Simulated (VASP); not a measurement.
# Si3N4 (P31c) in VASP: further runs, part 2 of 4

VASP 6.6.1.

### Step 3. Electric field gradients, r2SCAN

POSCAR

```
Si3N4
1.0
    7.7809000000      0.0000000000      0.0000000000
   -3.8904500000      6.7384570643      0.0000000000
    0.0000000000      0.0000000000      5.6407000000
Si N
12 16
Direct
    0.0823729307      0.5119632815      0.6902911488
    0.4880367185      0.5704096492      0.6902911488
    0.4295903508      0.9176270693      0.6902911488
    0.5119632815      0.0823729307      0.1902911488
    0.5704096492      0.4880367185      0.1902911488
    0.9176270693      0.4295903508      0.1902911488
    0.2535280440      0.1675061945      0.4829400685
    0.8324938055      0.0860218495      0.4829400685
    0.9139781505      0.7464719560      0.4829400685
    0.1675061945      0.2535280440      0.9829400685
    0.0860218495      0.8324938055      0.9829400685
    0.7464719560      0.9139781505      0.9829400685
    0.0000000000      0.0000000000      0.4837975713
    0.0000000000      0.0000000000     -0.0162024287
    0.3333333333      0.6666666667      0.6328893593
    0.6666666667      0.3333333333      0.1328893593
    0.6556870945      0.6101023221      0.4631319078
    0.3898976779      0.0455847724      0.4631319078
    0.9544152276      0.3443129055      0.4631319078
    0.6101023221      0.6556870945      0.9631319078
    0.0455847724      0.3898976779      0.9631319078
    0.3443129055      0.9544152276      0.9631319078
    0.3154757882      0.3187071672      0.7295412314
    0.6812928328      0.9967686210      0.7295412314
    0.0032313790      0.6845242118      0.7295412314
    0.3187071672      0.3154757882      0.2295412314
    0.9967686210      0.6812928328      0.2295412314
    0.6845242118      0.0032313790      0.2295412314
```

INCAR.step1

```
  PREC = Accurate
  ENCUT = 520
  ISMEAR = -1
  SIGMA = 0.02
  LREAL = Auto
  LASPH = True
  NELM = 100
  NBANDS = 84
  GGA = PE
  ALGO = Normal
  EDIFF = 1E-4
  LWAVE = True
  LCHARG = False
```

INCAR.step2

```
  PREC = Accurate
  ENCUT = 520
  EDIFF = 1E-8
  ISMEAR = -1
  SIGMA = 0.02
  LREAL = Auto
  LASPH = True
  NELM = 100
  ALGO = Normal
  ISIF = 2
  LWAVE = False
  LCHARG = False
  METAGGA = R2SCAN
  LMIXTAU = True
  LEFG = True
  NBANDS = 84
  ISTART = 1
```

KPOINTS

```
Automatic mesh
0
Gamma
  4 4 5
```

Potentials or basis: VASP PAW PBE potentials, release 64 (Si, N).

The run is started by

```sh
$ cat potpaw_PBE.64/Si/POTCAR potpaw_PBE.64/N/POTCAR > POTCAR
$ cp INCAR.step1 INCAR
$ mpirun -np 1 vasp_std > vasp.out
$ cp INCAR.step2 INCAR
$ mpirun -np 1 vasp_std > vasp.out
```

OUTCAR:

```text
PREC = Accurate
   ENCUT = 520
   EDIFF = 1E-8
   ISMEAR = -1
   LREAL = Auto
   LASPH = True
   NELM = 100
   ISIF = 2
   METAGGA = R2SCAN
   ISTART = 1

 ion  position               nearest neighbor table
   1  0.082  0.512  0.690-  15 1.74  19 1.74  25 1.75  21 1.76  10 2.92   3 2.96   2 2.96   9 2.97
                            11 2.98   6 3.03   6 3.03   8 3.11
   2  0.488  0.570  0.690-  15 1.74  17 1.74  23 1.75  20 1.76  12 2.92   3 2.96   1 2.96   7 2.97
                            10 2.98   5 3.03   5 3.03   9 3.11
   3  0.430  0.918  0.690-  15 1.74  18 1.74  24 1.75  22 1.76  11 2.92   1 2.96   2 2.96   8 2.97
                            12 2.98   4 3.03   4 3.03   7 3.11
   4  0.512  0.082  0.190-  16 1.74  22 1.74  28 1.75  18 1.76   7 2.92   5 2.96   6 2.96  12 2.97
                             8 2.98   3 3.03   3 3.03  11 3.11
   5  0.570  0.488  0.190-  16 1.74  20 1.74  26 1.75  17 1.76   9 2.92   4 2.96   6 2.96  10 2.97
                             7 2.98   2 3.03   2 3.03  12 3.11
   6  0.918  0.430  0.190-  16 1.74  21 1.74  27 1.75  19 1.76   8 2.92   4 2.96   5 2.96  11 2.97
                             9 2.98   1 3.03   1 3.03  10 3.11
   7  0.254  0.168  0.483-  23 1.73  13 1.74  26 1.74  18 1.74   4 2.92   2 2.97   5 2.98   9 3.01
                             8 3.01  10 3.05  10 3.05   3 3.11
   8  0.832  0.086  0.483-  24 1.73  13 1.74  28 1.74  19 1.74   6 2.92   3 2.97   4 2.98   9 3.01
                             7 3.01  12 3.05  12 3.05   1 3.11
   9  0.914  0.746  0.483-  25 1.73  13 1.74  27 1.74  17 1.74   5 2.92   1 2.97   6 2.98   7 3.01
[... 9 lines left out ...]
  15  0.333  0.667  0.633-   3 1.74   1 1.74   2 1.74
  16  0.667  0.333  0.133-   6 1.74   4 1.74   5 1.74
  17  0.656  0.610  0.463-   2 1.74   9 1.74   5 1.76
  18  0.390  0.046  0.463-   3 1.74   7 1.74   4 1.76
[... 8 lines left out ...]
  27  0.997  0.681  0.230-  11 1.73   9 1.74   6 1.75
  28  0.685  0.003  0.230-  12 1.73   8 1.74   4 1.75

  LATTYP: Found a hexagonal cell.
 ALAT       =     7.7809000000
 C/A-ratio  =     0.7249418448

  Lattice vectors:
[... 1352 lines left out ...]
    -3.890450000  6.738457064  0.000000000     0.000000000  0.148401925  0.000000000
     0.000000000  0.000000000  5.640700000     0.000000000  0.000000000  0.177282961

 POSITION                                       TOTAL-FORCE (eV/Angst)
 -----------------------------------------------------------------------------------
     -1.35083      3.44984      3.89373        -0.082072      0.068794      0.005863
      1.57821      3.84368      3.89373        -0.018542     -0.105473      0.005863
     -0.22738      6.18339      3.89373         0.100613      0.036679      0.005863
      3.66307      0.55507      1.07338         0.100613     -0.036679      0.005863
      2.53962      3.28861      1.07338        -0.082072     -0.068794      0.005863
      5.46866      2.89478      1.07338        -0.018542      0.105473      0.005863
[... 20 lines left out ...]
      5.10522      4.59086      1.29477        -0.068999     -0.007400     -0.049194
      5.31364      0.02177      1.29477         0.028091      0.063455     -0.049194
 -----------------------------------------------------------------------------------
    total drift:                               -0.000005     -0.000009      0.007045

  FREE ENERGIE OF THE ION-ELECTRON SYSTEM (eV)
  ---------------------------------------------------
  free  energy   TOTEN  =      -288.2158271570 eV

  energy  without entropy=     -288.2158271570  energy(sigma->0) =     -288.21582716

 Electric field gradients (V/A^2)
---------------------------------------------------------------------
 ion       V_xx      V_yy      V_zz      V_xy      V_xz      V_yz
---------------------------------------------------------------------
   1       5.864    -6.640     0.776   -12.314     1.201    -4.796
   2     -14.178    13.403     0.776     0.743     3.553     3.438
   3       7.151    -7.926     0.776    11.572    -4.754     1.358
   4       7.151    -7.926     0.776   -11.572    -4.754    -1.358
   5       5.864    -6.640     0.776    12.314     1.201     4.796
   6     -14.178    13.403     0.776    -0.743     3.553    -3.438
[... 20 lines left out ...]
  27     -26.590    13.308    13.282   -15.963   -22.440    -6.634
  28      17.158   -30.440    13.282    -9.296     5.474    22.751
---------------------------------------------------------------------

 Electric field gradients after diagonalization (V/A^2)
 (convention: |V_zz| > |V_xx| > |V_yy|)
----------------------------------------------------------------------
 ion       V_xx      V_yy      V_zz     asymmetry (V_yy - V_xx)/ V_zz
----------------------------------------------------------------------
   1      14.370     0.610   -14.980       0.919
   2      14.370     0.610   -14.980       0.919
   3      14.370     0.610   -14.980       0.919
   4      14.370     0.610   -14.980       0.919
   5      14.370     0.610   -14.980       0.919
   6      14.370     0.610   -14.980       0.919
[... 20 lines left out ...]
  27      23.410    18.654   -42.064       0.113
  28      23.409    18.655   -42.064       0.113
----------------------------------------------------------------------

           NMR quadrupolar parameters

 Cq : quadrupolar parameter    Cq=e*Q*V_zz/h
 eta: asymmetry parameters     (V_yy - V_xx)/ V_zz
 Q  : nuclear electric quadrupole moment in mb (millibarn)
----------------------------------------------------------------------
 ion       Cq(MHz)       eta       Q (mb)
----------------------------------------------------------------------
   1      -0.036       0.919       1.000
   2      -0.036       0.919       1.000
   3      -0.036       0.919       1.000
   4      -0.036       0.919       1.000
   5      -0.036       0.919       1.000
   6      -0.036       0.919       1.000
[... 20 lines left out ...]
  27      -0.102       0.113       1.000
  28      -0.102       0.113       1.000
----------------------------------------------------------------------
```

OUTCAR.step1:

```text
PREC = Accurate
   ENCUT = 520
   ISMEAR = -1
   LREAL = Auto
   LASPH = True
[... 1412 lines left out ...]
      2.53962      3.28861      1.07338        -0.008298     -0.001701     -0.004747
      5.46866      2.89478      1.07338         0.002676      0.008037     -0.004747
[... 20 lines left out ...]
      5.10522      4.59086      1.29477        -0.008988     -0.000383     -0.003978
      5.31364      0.02177      1.29477         0.004162      0.007975     -0.003978
 -----------------------------------------------------------------------------------
    total drift:                                0.000001      0.000002      0.004197

  FREE ENERGIE OF THE ION-ELECTRON SYSTEM (eV)
  ---------------------------------------------------
  free  energy   TOTEN  =      -229.0649818241 eV

  energy  without entropy=     -229.0649818241  energy(sigma->0) =     -229.06498182
```

OSZICAR.step1:

```text
N       E                     dE             d eps       ncg     rms          rms(c)
DAV:   1     0.614858878499E+03    0.61486E+03   -0.63316E+04  2352   0.141E+03
DAV:   2    -0.208831011759E+03   -0.82369E+03   -0.79122E+03  2984   0.298E+02
DAV:   3    -0.260719522391E+03   -0.51889E+02   -0.51556E+02  2888   0.791E+01
DAV:   4    -0.261755168483E+03   -0.10356E+01   -0.10318E+01  2968   0.116E+01
DAV:   5    -0.261781596333E+03   -0.26428E-01   -0.26392E-01  2840   0.180E+00    0.412E+01
DAV:   6    -0.229255419796E+03    0.32526E+02   -0.12650E+02  2784   0.328E+01    0.182E+01
DAV:   7    -0.229142554764E+03    0.11287E+00   -0.59863E+00  3024   0.745E+00    0.881E+00
DAV:   8    -0.229058859126E+03    0.83696E-01   -0.36203E-01  2816   0.217E+00    0.286E+00
DAV:   9    -0.229060391390E+03   -0.15323E-02   -0.75232E-02  2888   0.106E+00    0.457E-01
DAV:  10    -0.229063627255E+03   -0.32359E-02   -0.80086E-03  2856   0.293E-01    0.257E-01
DAV:  11    -0.229064819126E+03   -0.11919E-02   -0.17526E-03  2840   0.177E-01    0.652E-02
DAV:  12    -0.229064962907E+03   -0.14378E-03   -0.24998E-04  2432   0.635E-02    0.183E-02
DAV:  13    -0.229064981824E+03   -0.18917E-04   -0.28220E-05  1736   0.256E-02
   1 F= -.22906498E+03 E0= -.22906498E+03  d E =-.105709E-10
```

Wall time 20 min (1 thread of Intel Xeon 6975P-C (Granite Rapids), shared host); peak memory 0.54 GiB.

Results:

* Free energy: -288.2158 eV
* Pressure: -3.1 GPa
* Largest force: 0.176 eV/Å
* Band gap on the k mesh: 5.29 eV, indirect (least direct gap 5.35 eV)

Forces on the atoms (eV/Å):
```
Si  -0.082  0.069  0.006
Si  -0.019 -0.105  0.006
Si   0.101  0.037  0.006
Si   0.101 -0.037  0.006
Si  -0.082 -0.069  0.006
Si  -0.019  0.105  0.006
Si  -0.018  0.035  0.006
Si  -0.022 -0.034  0.006
Si   0.040 -0.002  0.006
Si   0.040  0.002  0.006
Si  -0.018 -0.035  0.006
Si  -0.022  0.034  0.006
N    0.000  0.000 -0.002
N    0.000  0.000 -0.002
N    0.000  0.000  0.176
N    0.000  0.000  0.176
N    0.029 -0.014 -0.020
N   -0.002  0.032 -0.020
N   -0.027 -0.018 -0.020
N   -0.027  0.018 -0.020
N    0.029  0.014 -0.020
N   -0.002 -0.032 -0.020
N   -0.069  0.007 -0.049
N    0.028 -0.063 -0.049
N    0.041  0.056 -0.049
N    0.041 -0.056 -0.049
N   -0.069 -0.007 -0.049
N    0.028  0.063 -0.049
```

Stress tensor (GPa, compression positive):
```
-3.08  0.00  0.00
 0.00 -3.08  0.00
 0.00  0.00 -3.25
```

Levels at points of the mesh, in eV from the valence-band top:
| k point | band 61 | band 62 | band 63 | band 64 | band 65 | band 66 | band 67 | band 68 |
| --- | --- | --- | --- | --- | --- | --- | --- | --- |
| (0.00, 0.00, 0.00) | -0.74 | -0.72 | -0.38 | -0.06 | 5.29 | 5.29 | 5.51 | 6.02 |
| (0.50, 0.00, 0.00) | -0.86 | -0.69 | -0.57 | 0.00 | 5.61 | 5.85 | 5.97 | 6.31 |

Electric field gradients, principal values (V/Å²):
```
 atom   least  middle  greatest (by size)
 1 Si   0.610  14.370             -14.980
 2 Si   0.610  14.370             -14.980
 3 Si   0.610  14.370             -14.980
 4 Si   0.610  14.370             -14.980
 5 Si   0.610  14.370             -14.980
 6 Si   0.610  14.370             -14.980
 7 Si  -1.308  -7.689               8.997
 8 Si  -1.308  -7.689               8.997
 9 Si  -1.307  -7.689               8.997
10 Si  -1.308  -7.689               8.997
11 Si  -1.308  -7.689               8.997
12 Si  -1.307  -7.689               8.997
 13 N  26.948  26.950             -53.898
 14 N  26.948  26.950             -53.898
 15 N  17.476  17.477             -34.953
 16 N  17.476  17.477             -34.953
 17 N  19.095  23.984             -43.080
 18 N  19.096  23.985             -43.081
 19 N  19.096  23.984             -43.080
 20 N  19.095  23.984             -43.080
 21 N  19.096  23.985             -43.081
 22 N  19.096  23.984             -43.080
 23 N  18.654  23.410             -42.063
 24 N  18.654  23.410             -42.064
 25 N  18.655  23.409             -42.064
 26 N  18.654  23.410             -42.063
 27 N  18.654  23.410             -42.064
 28 N  18.655  23.409             -42.064
```

Caveat: without QUAD_EFG the Cq values of the log hold for a quadrupole moment of 1 mb, not for the nuclei; the PAW data sets were made with another functional, which shifts forces and pressure a little. r2SCAN opens gaps a little over a GGA but as a rule still falls short of measured ones.

[end of part 2 of 4]
